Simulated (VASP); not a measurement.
**InAs: single point with PBE**

Crystal: InAs.

```
In As
1.0
     0.00000    3.04906    3.04906
     3.04906    0.00000    3.04906
     3.04906    3.04906    0.00000
In As
1 1
Direct
  0.00000 0.00000 0.00000
  0.25000 0.25000 0.25000
```

```yaml
Program: VASP 6.6.1
Task: single point
Functional: PBE
Potentials_or_basis: VASP PAW PBE potentials, release 64 (In_d, As)
Cutoff: 500 eV
k_mesh: 12 × 12 × 12
Occupations: gaussian, width 0.02 eV
Spin: no spin polarisation
```

```
Pressure               : 2.4 GPa
Band gap on the k mesh : zero (filled and empty bands touch)
```

Levels at points of the mesh, in eV from the Fermi level:
| k point | band 7 | band 8 | band 9 | band 10 | band 11 | band 12 |
| --- | --- | --- | --- | --- | --- | --- |
| (0.00, 0.00, 0.00) | -0.33 | -0.01 | -0.01 | -0.01 | 3.89 | 3.89 |
| (0.50, 0.00, 0.00) | -5.64 | -0.96 | -0.96 | 0.90 | 4.66 | 4.66 |
| (0.50, 0.50, 0.00) | -5.74 | -2.24 | -2.24 | 1.58 | 2.05 | 9.02 |

Run time: 33 s on 1 thread of Intel Xeon 8481C, with other jobs on the host, peak memory 0.21 GiB.

Caveat: semilocal functionals underestimate gaps, and a narrow one can read as zero; spin-orbit coupling is left out, which moves the levels of the heavy elements.
